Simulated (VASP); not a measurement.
**SiH24C40: single point with LDA**

SiH24C40, a slab with vacuum:

```
H C Si
1.0
     5.04874    0.00000    0.00000
     0.00000   10.09749    0.00000
     0.00000    0.00000   18.19556
H C Si
24 40 1
Cartesian
  2.1598 0.0000 1.0000
  0.3646 0.0000 1.0000
  4.6842 0.0000 1.0000
  2.8890 0.0000 1.0000
  2.1598 2.5244 1.0000
  0.3646 2.5244 1.0000
  4.6842 2.5244 1.0000
  2.8890 2.5244 1.0000
  2.1598 5.0487 1.0000
  0.3646 5.0487 1.0000
  4.6842 5.0487 1.0000
  2.8890 5.0487 1.0000
  2.1598 7.5731 1.0000
  0.3646 7.5731 1.0000
  4.6842 7.5731 1.0000
  2.8890 7.5731 1.0000
  1.2590 2.4806 6.1196
  3.7910 2.5154 6.1251
  1.2622 5.0782 6.1215
  3.7880 5.0841 6.1264
  1.2587 7.5664 6.1165
  3.7975 7.5592 6.1336
  6.3170 10.1183 6.0950
  2.5062 9.2419 7.0464
  1.2622 0.0000 1.6347
  3.7866 0.0000 1.6347
  1.2622 2.5244 1.6347
  3.7866 2.5244 1.6347
  1.2622 5.0487 1.6347
  3.7866 5.0487 1.6347
  1.2622 7.5731 1.6347
  3.7866 7.5731 1.6347
  1.2622 1.2622 2.5272
  3.7866 1.2622 2.5272
  1.2622 3.7866 2.5272
  3.7866 3.7866 2.5272
  1.2622 6.3109 2.5272
  3.7866 6.3109 2.5272
  1.2622 8.8353 2.5272
  3.7866 8.8353 2.5272
  -0.0049 1.2610 3.3361
  2.5281 1.2599 3.3375
  -0.0025 3.7855 3.4788
  2.5275 3.7855 3.4793
  -0.0003 6.3107 3.3375
  2.5255 6.3115 3.3391
  0.0017 8.8369 3.4697
  2.5229 8.8369 3.4722
  0.0004 0.0847 4.2896
  2.5223 0.0833 4.2950
  -0.0015 2.4290 4.3048
  2.5257 2.4286 4.3062
  0.0006 5.1386 4.3044
  2.5250 5.1391 4.3051
  0.0030 7.4901 4.2959
  2.5223 7.4919 4.2999
  1.2611 0.4509 5.0793
  3.7805 0.4059 5.1272
  1.2616 2.0631 5.0963
  3.7875 2.0663 5.1137
  1.2626 5.5040 5.1029
  3.7880 5.5046 5.1057
  1.2618 7.1255 5.1016
  3.7887 7.1353 5.0879
  3.9723 9.6592 6.8439
```

| Property | Result |
| --- | --- |
| Program | VASP 6.6.1 |
| Task | single point |
| Functional | LDA |
| Potentials or basis | VASP PAW LDA potentials, release 64 (H, C, Si) |
| Cutoff | 520 eV |
| k mesh | 2 × 1 × 1 |
| Occupations | fermi-dirac, width 0.02 eV |
| Spin | no spin polarisation |

```
Largest force          : 9.050 eV/Å
Band gap on the k mesh : 0.34 eV
```

Forces on the atoms (eV/Å):
```
H   -9.041 -0.042  0.079
H    9.040 -0.046  0.079
H   -9.044 -0.048  0.077
H    9.044 -0.048  0.079
H   -9.034  0.048  0.082
H    9.037  0.052  0.079
H   -9.046  0.051  0.078
H    9.048  0.051  0.079
H   -9.041 -0.045  0.083
H    9.042 -0.046  0.083
H   -9.049 -0.043  0.082
H    9.049 -0.045  0.081
H   -9.044  0.042  0.082
H    9.043  0.040  0.078
H   -9.047  0.042  0.080
H    9.045  0.042  0.079
H   -0.002  0.020  0.046
H   -0.003  0.035  0.043
H   -0.001 -0.020  0.044
H    0.002 -0.016  0.043
H   -0.001  0.022  0.040
H    0.007  0.022  0.053
H   -0.003 -0.009  0.043
H   -0.008  0.000  0.013
C    0.005 -0.122  1.356
C   -0.001 -0.145  1.348
C   -0.004  0.141  1.405
C   -0.008  0.143  1.362
C    0.008 -0.145  1.409
C   -0.005 -0.137  1.381
C    0.002  0.141  1.360
C   -0.003  0.145  1.359
C    0.002  0.015 -3.341
C   -0.027  0.030 -3.451
C    0.008 -0.051  0.314
C   -0.001 -0.015  0.255
C    0.023  0.017 -3.333
C    0.002 -0.006 -3.377
C    0.016 -0.006  0.050
C   -0.015 -0.010  0.082
C    0.007  0.002 -0.021
C    0.001  0.002 -0.019
C    0.001  0.000  0.012
C    0.000  0.001  0.013
C    0.000 -0.001 -0.020
C   -0.002  0.002 -0.019
C   -0.001 -0.002  0.005
C    0.000  0.000  0.001
C   -0.015 -0.034 -0.004
C    0.000 -0.046  0.015
C   -0.002  0.040  0.009
C    0.000  0.043  0.010
C    0.001 -0.040  0.005
C    0.000 -0.040  0.005
C    0.000  0.046  0.004
C    0.003  0.041  0.001
C   -0.006 -0.012  0.028
C    0.029 -0.011  0.040
C   -0.002  0.007  0.026
C    0.005 -0.019  0.026
C   -0.002 -0.007  0.023
C    0.000 -0.008  0.026
C   -0.001 -0.002  0.014
C   -0.010  0.001  0.014
Si  -0.001 -0.017  0.027
```

Levels at points of the mesh, in eV from the valence-band top:
```csv
k point,band 90,band 91,band 92,band 93,band 94,band 95,band 96,band 97,band 98,band 99
"(0.00, 0.00, 0.00)",-1.26,-0.45,-0.21,-0.03,0.00,0.34,2.19,2.66,3.06,3.08
"(0.50, 0.00, 0.00)",-2.33,-2.31,-2.16,-2.15,-1.42,0.36,3.37,3.39,3.47,3.56
```

It took 18 min on 1 thread of Oxide Virtual Turin-like Processor, with other jobs on the host, peak memory 0.69 GiB.

Caveat: the k points lie up to 0.62 Å⁻¹ apart; there is no dipole correction, which matters where the two faces differ.
